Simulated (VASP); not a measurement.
# La3LuO2 (P6/mmm) in VASP: a series of runs

Runs on La3LuO2. Level: PBE. Tasks: relaxation of cell and atoms.

Everything below comes from runs of VASP 6.6.1. Logs are shortened: lines on timing, memory, paths and dates and some standing lists are left out, and cuts for length are marked.

**1. The cell of the first run**

It takes space group P6/mmm (No. 191, hexagonal). Conventional cell: a = 6.223 Å, b = 6.223 Å, c = 8.471 Å, α = 90.00°, β = 90.00°, γ = 120.00°. Within 4.7 Å of La (site symmetry -6m2) lie 6 La at 3.59 Å and 6 O at 4.21 Å. La (site symmetry 6/mmm) has 2 O at 2.20 Å within 2.9 Å. Lu (site symmetry 6/mmm) has 2 O at 2.04 Å within 2.7 Å. O (site symmetry 6mm) has 1 Lu at 2.04 Å and 1 La at 2.20 Å within 2.7 Å.

The cell was generated, and may not be a known phase.

**2. Relaxation of cell and atoms, PBE**

Input file INCAR:

```
SYSTEM = La3LuO2
  PREC = Accurate
  ENCUT = 600
  EDIFF = 1E-6
  ISMEAR = 0
  SIGMA = 0.1
  LREAL = .False.
  LASPH = .True.
  NELM = 100
  ALGO = Normal
  ISIF = 3
  LWAVE = .False.
  LCHARG = .False.
  GGA = PE
  IBRION = 2
  NSW = 90
  EDIFFG = -0.04
```

Input file KPOINTS:

```
regular mesh
0
Gamma
  3 3 2
  0 0 0
```

Input file POSCAR:

```
La3LuO2
1.0
    6.2232020808      0.0000000000      0.0000000000
   -3.1116010404      5.3894510949      0.0000000000
    0.0000000000      0.0000000000      8.4708548239
La Lu O
3 1 2
Direct
    0.3333333333      0.6666666667      0.5000000000
    0.6666666667      0.3333333333      0.5000000000
    1.0000000000      0.0000000000      0.5000000000
    0.0000000000      0.0000000000      0.0000000000
    0.0000000000      0.0000000000      0.2406695869
    0.0000000000      0.0000000000      0.7593304131
```

Potentials or basis: VASP PAW PBE potentials, release 64 (La, Lu, O).

On the command line:

```
cat potpaw_PBE.64/La/POTCAR potpaw_PBE.64/Lu/POTCAR potpaw_PBE.64/O/POTCAR > POTCAR
mpirun -np 1 vasp_std > vasp.out
```

OUTCAR:

```text
SYSTEM = La3LuO2
   PREC = Accurate
   ENCUT = 600
   EDIFF = 1E-6
   ISMEAR = 0
   LREAL = .False.
   LASPH = .True.
   NELM = 100
   ISIF = 3
   GGA = PE
   IBRION = 2
   NSW = 90
   EDIFFG = -0.04

 ion  position               nearest neighbor table
   1  0.333  0.667  0.500-   3 3.59   2 3.59   2 3.59   3 3.59   3 3.59   2 3.59
   2  0.667  0.333  0.500-   3 3.59   1 3.59   1 3.59   3 3.59   3 3.59   1 3.59
   3  0.000  0.000  0.500-   5 2.20   6 2.20   1 3.59   2 3.59   2 3.59   1 3.59   2 3.59   1 3.59

   4  0.000  0.000  0.000-   5 2.04   6 2.04
   5  0.000  0.000  0.241-   4 2.04   3 2.20
   6  0.000  0.000  0.759-   4 2.04   3 2.20

  LATTYP: Found a hexagonal cell.
 ALAT       =     6.2232020808
 C/A-ratio  =     1.3611730286

  Lattice vectors:

 A1 = (   6.2232020808,   0.0000000000,   0.0000000000)
 A2 = (  -3.1116010404,   5.3894510949,   0.0000000000)
 A3 = (   0.0000000000,   0.0000000000,   8.4708548239)

Analysis of symmetry for initial positions (statically):
=====================================================================
 Subroutine PRICEL returns:
 Original cell was already a primitive cell.

 Routine SETGRP: Setting up the symmetry group for a
 hexagonal supercell.

 Subroutine GETGRP returns: Found 24 space group operations
 (whereof 24 operations were pure point group operations)
 out of a pool of 24 trial point group operations.

The static configuration has the point symmetry D_6h.

Analysis of symmetry for dynamics (positions and initial velocities):
=====================================================================
 Subroutine PRICEL returns:
 Original cell was already a primitive cell.

 Routine SETGRP: Setting up the symmetry group for a
 hexagonal supercell.

 Subroutine GETGRP returns: Found 24 space group operations
 (whereof 24 operations were pure point group operations)
 out of a pool of 24 trial point group operations.

The dynamic configuration has the point symmetry D_6h.

 Subroutine INISYM returns: Found 24 space group operations
 (whereof 24 operations are pure point group operations),
 and found     1 'primitive' translations

----------------------------------------------------------------------------------------

                                     Primitive cell

  volume of cell :     284.1094

  direct lattice vectors                    reciprocal lattice vectors
     6.223202081  0.000000000  0.000000000     0.160688981  0.092773826  0.000000000
    -3.111601040  5.389451095  0.000000000     0.000000000  0.185547653  0.000000000
     0.000000000  0.000000000  8.470854824     0.000000000  0.000000000  0.118051840

  length of vectors
     6.223202081  6.223202081  8.470854824     0.185547653  0.185547653  0.118051840

  position of ions in fractional coordinates (direct lattice)
     0.333333333  0.666666667  0.500000000
     0.666666667  0.333333333  0.500000000
     0.000000000  0.000000000  0.500000000
     0.000000000  0.000000000  0.000000000
     0.000000000  0.000000000  0.240669587
     0.000000000  0.000000000  0.759330413

  ion indices of the primitive-cell ions
   primitive index   ion index
                 1           1
                 2           2
                 3           3
                 4           4
                 5           5
                 6           6

----------------------------------------------------------------------------------------

 KPOINTS: regular mesh

Automatic generation of k-mesh.
 Grid dimensions read from file:
 generate k-points for:    3    3    2

 Generating k-lattice:

  Cartesian coordinates                     Fractional coordinates (reciprocal lattice)
     0.053562994  0.030924609  0.000000000     0.333333333  0.000000000  0.000000000
     0.000000000  0.061849218  0.000000000     0.000000000  0.333333333  0.000000000
     0.000000000  0.000000000  0.059025920     0.000000000  0.000000000  0.500000000

  Length of vectors
     0.061849218  0.061849218  0.059025920

  Shift w.r.t. Gamma in fractional coordinates (k-lattice)
     0.000000000  0.000000000  0.000000000

 Subroutine IBZKPT returns following result:
 ===========================================

 Found      6 irreducible k-points:

 Following reciprocal coordinates:
            Coordinates               Weight
  0.000000  0.000000  0.000000      1.000000
  0.333333 -0.000000  0.000000      6.000000
  0.333333  0.333333  0.000000      2.000000
  0.000000  0.000000  0.500000      1.000000
  0.333333 -0.000000  0.500000      6.000000
  0.333333  0.333333  0.500000      2.000000
   k-points           NKPTS =      6   k-points in BZ     NKDIM =      6   number of bands    NBANDS=     42
   number of dos      NEDOS =    301   number of ions     NIONS =      6
   total plane-waves  NPLWV = 175000
   dimension x,y,z NGX =    50 NGY =   50 NGZ =   70
   dimension x,y,z NGXF=   100 NGYF=  100 NGZF=  140
   ions per type =               3   1   2
   NGX,Y,Z   is equivalent  to a cutoff of  13.36, 13.36, 13.74 a.u.
   NGXF,Y,Z  is equivalent  to a cutoff of  26.71, 26.71, 27.48 a.u.
 SYSTEM =  La3LuO2
   PREC   = accura    normal or accurate (medium, high low for compatibility)
   ISTART =      0    job   : 0-new  1-cont  2-samecut
   ICHARG =      2    charge: 1-file 2-atom 10-const
   ISPIN  =      1    spin polarized calculation?
   LNONCOLLINEAR =      F non collinear calculations
   LSORBIT =      F    spin-orbit coupling
   LASPH  =      T    aspherical Exc in radial PAW
   ENCUT  =  600.0 eV  44.10 Ry    6.64 a.u.  12.43 12.43 16.92*2*pi/ulx,y,z
   NELM   =    100;   NELMIN=  2; NELMDL= -5     # of ELM steps
   EDIFF  = 0.1E-05   stopping-criterion for ELM
   LREAL  =      F    real-space projection
   EDIFFG = -.4E-01   stopping-criterion for IOM
   NSW    =     90    number of steps for IOM
   IBRION =      2    ionic relax: 0-MD 1-quasi-New 2-CG
   NFREE  =      1    steps in history (QN), initial steepest desc. (CG)
   ISIF   =      3    stress and relaxation
   ISYM   =      2    0-nonsym 1-usesym 2-fastsym
   POTIM  = 0.5000    time-step for ionic-motion
   TEBEG  =    0.0;   TEEND  =   0.0 temperature during run
   PSTRESS=    0.0 pullay stress
   NELECT =      70.0000    total number of electrons
   NUPDOWN=      -1.0000    fix difference up-down
   EMIN   =  10.00;   EMAX   =-10.00  energy-range for DOS
   EFERMI =   0.00;   METHOD = LEGACY
   ISMEAR =     0;   SIGMA  =   0.10  broadening in eV -4-tet -1-fermi 0-gaus
   EFERMI_NEDOS =   21; number of points for ismear=-14 and -15
   IALGO  =     38    algorithm
   IMIX   =      4    mixing-type and parameters
     AMIX     =   0.40;   BMIX     =  1.00
     AMIX_MAG =   1.60;   BMIX_MAG =  1.00
  volume/ion in A,a.u.               =      47.35       319.54
  Fermi-wavevector in a.u.,A,eV,Ry     =   1.026311  1.939446 14.331209  1.053314
  Thomas-Fermi vector in A             =   2.160197
   LORBIT       =      0    0 simple, 1 ext, 2 COOP (PROOUT), +10 PAW based schemes
   GGA     = PE    functional components
   LHFCALC =     F    Hartree Fock is set to
   AEXX    =    0.0000 exact exchange contribution
   IVDW    =     0    specifies the selected vdW correction
   LEPSILON=     F    determine dielectric tensor
   LRPA    =     F    only Hartree local field effects (RPA)
 conjugate gradient relaxation of ions
 non-spin polarized calculation
 Gauss-broadening in eV      SIGMA  =   0.10
  energy-cutoff  :      600.00
  volume of cell :      284.11
 maximum number of plane-waves:      9502
 NGX is ok and might be reduce to    50

--------------------------------------- Ionic step        1  -------------------------------------------

 number of electron      70.0000006 magnetization

 Free energy of the ion-electron system (eV)
  ---------------------------------------------------
  ext. energy  EPLUGINS =         0.00000000
  ---------------------------------------------------
  free energy    TOTEN  =       -32.93438927 eV

  energy without entropy =      -32.85915457  energy(sigma->0) =      -32.89677192

------------------------ aborting loop because EDIFF is reached ----------------------------------------

  FORCE on cell =-STRESS in cart. coord.  units (eV):
  Direction    XX          YY          ZZ          XY          YZ          ZX
  --------------------------------------------------------------------------------------
  -------------------------------------------------------------------------------------
  Total        0.6387257      0.6387257      1.0565029      0.0000000     -0.0000000     -0.0000000
  in kB        3.6019637      3.6019637      5.9579328      0.0000000     -0.0000000     -0.0000000
  external PRESSURE =       4.3872867 kB  Pullay stress =       0.0000000 kB
[... 105 lines left out ...]
  energy  without entropy=      -32.8656045637  energy(sigma->0) =      -32.90229061

--------------------------------------- Ionic step        4  -------------------------------------------

 number of electron      70.0000012 magnetization

 Free energy of the ion-electron system (eV)
  ---------------------------------------------------
  ext. energy  EPLUGINS =         0.00000000
  ---------------------------------------------------
  free energy    TOTEN  =       -32.94191747 eV

  energy without entropy =      -32.86982560  energy(sigma->0) =      -32.90587154

 E-fermi :   2.3483     XC(G=0):  -6.8981

 val. band max:        2.2699392387   @ k =   0.3333  -0.0000   0.5000
 cond. band min:       2.3601031575   @ k =   0.3333  -0.0000   0.0000
 fundamental gap:      0.0901639189
 Fermi energy:         2.3483382792

 k-point     1 :       0.0000    0.0000    0.0000
  band No.  band energies     occupation
      1     -54.5246      2.00000
      2     -31.3157      2.00000
      3     -31.1723      2.00000
      4     -29.5109      2.00000
      5     -25.4417      2.00000
      6     -25.4417      2.00000
[... 292 lines left out ...]
  FREE ENERGIE OF THE ION-ELECTRON SYSTEM (eV)
  ---------------------------------------------------
  free  energy   TOTEN  =       -32.9419174724 eV

  energy  without entropy=      -32.8698255990  energy(sigma->0) =      -32.90587154

 reached required accuracy - stopping structural energy minimisation
```

Run time: 5.8 min. Hardware: 1 thread of Intel Xeon 6975P-C (Granite Rapids), shared host; peak memory 0.53 GiB.

What came out:

| Quantity | Value |
| --- | --- |
| Free energy | -32.9419 eV |
| Relaxed volume | 48.22 Å³/atom |
| Relaxed cell | a = 6.269 Å, b = 6.269 Å, c = 8.500 Å, α = 90.00°, β = 90.00°, γ = 120.00° |
| Space group after relaxing (to 0.1 Å) | P6/mmm (No. 191) |
| Energy gained by relaxing | 1.3 meV/atom |
| Ionic steps | 4 |
| Pressure after relaxing | 0.0 GPa |
| Band gap on the k mesh | zero (bands 35 and 36 overlap by 0.08 eV) |

Stress tensor (GPa, compression positive):
```
 0.09  0.00  0.00
 0.00  0.09  0.00
 0.00  0.00 -0.08
```

The path:
| step | energy change (eV) | largest force (eV/Å) | pressure (GPa) | volume (Å³) |
| --- | --- | --- | --- | --- |
| 1 | 0.0000 | 0.0918 | 0.44 | 284.11 |
| 2 | -0.0019 | 0.1108 | -0.19 | 289.47 |
| 3 | -0.0046 | 0.0270 | 0.06 | 287.10 |
| 4 | -0.0075 | 0.0018 | 0.03 | 289.35 |

Final structure:
```xyz
6
Lattice="6.2694 0.0000 0.0000 -3.1347 5.4294 0.0000 0.0000 0.0000 8.5004" Properties=species:S:1:pos:R:3 pbc="T T T"
La    0.0000    3.6196    4.2502
La    3.1347    1.8098    4.2502
La    3.1347    5.4294    4.2502
Lu    3.1347    5.4294    0.0000
O     0.0000    0.0000    2.0484
O     3.1347    5.4294    6.4521
```

Caveat: the k points lie up to 0.39 Å⁻¹ apart in the final cell; spin-orbit coupling is left out, which moves the levels of the heavy elements.

**3. Relaxation of cell and atoms, PBE**

This run uses another cell than the first one, of 26.58 Å³/atom.

Input file INCAR:

```
  PREC = Accurate
  ENCUT = 600
  EDIFF = 1E-6
  ISMEAR = 0
  SIGMA = 0.1
  LREAL = F
  LASPH = T
  NELM = 60
  ALGO = Normal
  ISIF = 3
  LWAVE = F
  LCHARG = F
  GGA = PE
  IBRION = 2
  NSW = 90
  EDIFFG = -0.04
```

Input file KPOINTS:

```
Automatic mesh
0
Gamma
  6 6 2
```

Input file POSCAR:

```
La3LuO2
1.0
    4.6836905200      0.0000000000      0.0000000000
   -2.3418452600      4.0561949700      0.0000000000
    0.0000000000      0.0000000000      8.3948234300
La Lu O
3 1 2
Direct
    0.3333333300      0.6666666700      0.5000000000
    0.6666666700      0.3333333300      0.5000000000
    0.0000000000      0.0000000000      0.5000000000
    0.0000000000      0.0000000000      0.0000000000
    0.0000000000      0.0000000000      0.2114160500
    0.0000000000      0.0000000000      0.7885839500
```

Potentials or basis: VASP PAW PBE potentials, release 64 (La, Lu, O).

On the command line:

```
cat potpaw_PBE.64/La/POTCAR potpaw_PBE.64/Lu/POTCAR potpaw_PBE.64/O/POTCAR > POTCAR
mpirun -np 1 vasp_std > vasp.out
```

It took 26 min on 1 thread of Intel Xeon 6975P-C (Granite Rapids), shared host; peak memory 0.43 GiB.

It converged, with:

* Free energy: -32.6659 eV
* Relaxed volume: 45.12 Å³/atom
* Relaxed cell: a = 6.072 Å, b = 6.072 Å, c = 8.480 Å, α = 90.00°, β = 90.00°, γ = 120.00°
* Space group after relaxing (to 0.1 Å): P6/mmm (No. 191)
* Energy gained by relaxing: 1306.0 meV/atom
* Ionic steps: 13
* Pressure after relaxing: 0.0 GPa
* Largest force after relaxing: 0.025 eV/Å
* Band gap on the k mesh: zero (bands 35 and 36 overlap by 0.24 eV)

Forces in eV/Å, atoms in the order of the input:
```
La   0.000  0.000  0.000
La   0.000  0.000  0.000
La   0.000  0.000  0.000
Lu   0.000  0.000  0.000
O    0.000  0.000  0.025
O    0.000  0.000 -0.025
```

The path:
| step | energy change (eV) | largest force (eV/Å) | pressure (GPa) | volume (Å³) |
| --- | --- | --- | --- | --- |
| 1 | 0.0000 | 9.9375 | 32.18 | 159.48 |
| 2 | -3.1415 | 0.2152 | -4.54 | 317.20 |
| 3 | -5.3170 | 1.1015 | -0.50 | 221.80 |
| 4 | -5.3459 | 1.0597 | -0.14 | 218.63 |
| 5 | -5.3638 | 0.8607 | 1.58 | 210.14 |
| 6 | -7.4273 | 0.3627 | 3.50 | 231.15 |
| 7 | -7.4370 | 0.6836 | 4.55 | 234.90 |
| 8 | -7.7580 | 0.7761 | -1.08 | 286.81 |
| 9 | -7.8216 | 0.4095 | 0.40 | 270.03 |
| 10 | -7.8220 | 0.4364 | 0.27 | 271.13 |
| 11 | -7.8331 | 0.0913 | -0.14 | 270.66 |
| 12 | -7.8358 | 0.0595 | -0.01 | 270.81 |
| 13 | -7.8359 | 0.0252 | 0.04 | 270.75 |

Final structure:
```yaml
crystal:
  lattice:
    - [6.07200, 0.00000, 0.00000]
    - [-3.03600, 5.25850, 0.00000]
    - [0.00000, 0.00000, 8.47953]
  atoms:
    - { symbol: La, position: [0.33333, 0.66667, 0.50000] }
    - { symbol: La, position: [0.66667, 0.33333, 0.50000] }
    - { symbol: La, position: [0.00000, 0.00000, 0.50000] }
    - { symbol: Lu, position: [0.00000, 0.00000, 0.00000] }
    - { symbol: O, position: [0.00000, 0.00000, 0.24112] }
    - { symbol: O, position: [0.00000, 0.00000, 0.75888] }
```

Levels at points of the mesh, in eV from the Fermi level:
| k point | band 33 | band 34 | band 35 | band 36 | band 37 | band 38 |
| --- | --- | --- | --- | --- | --- | --- |
| (0.00, 0.00, 0.00) | -1.08 | 0.09 | 0.09 | 0.91 | 0.91 | 0.98 |
| (0.50, 0.00, 0.00) | -0.34 | -0.14 | -0.09 | -0.01 | 0.06 | 0.13 |
| (0.00, 0.00, 0.50) | -1.09 | 0.05 | 0.05 | 0.26 | 0.91 | 0.91 |
| (0.50, 0.00, 0.50) | -0.39 | -0.14 | -0.06 | 0.06 | 0.06 | 0.15 |

Caveat: the k points lie up to 0.37 Å⁻¹ apart in the final cell; the volume moved by over 15 % at a fixed basis, so the end points are rough; spin-orbit coupling is left out, which moves the levels of the heavy elements.

The gap in the log of VASP goes by the Fermi energy; the results here count the filled bands.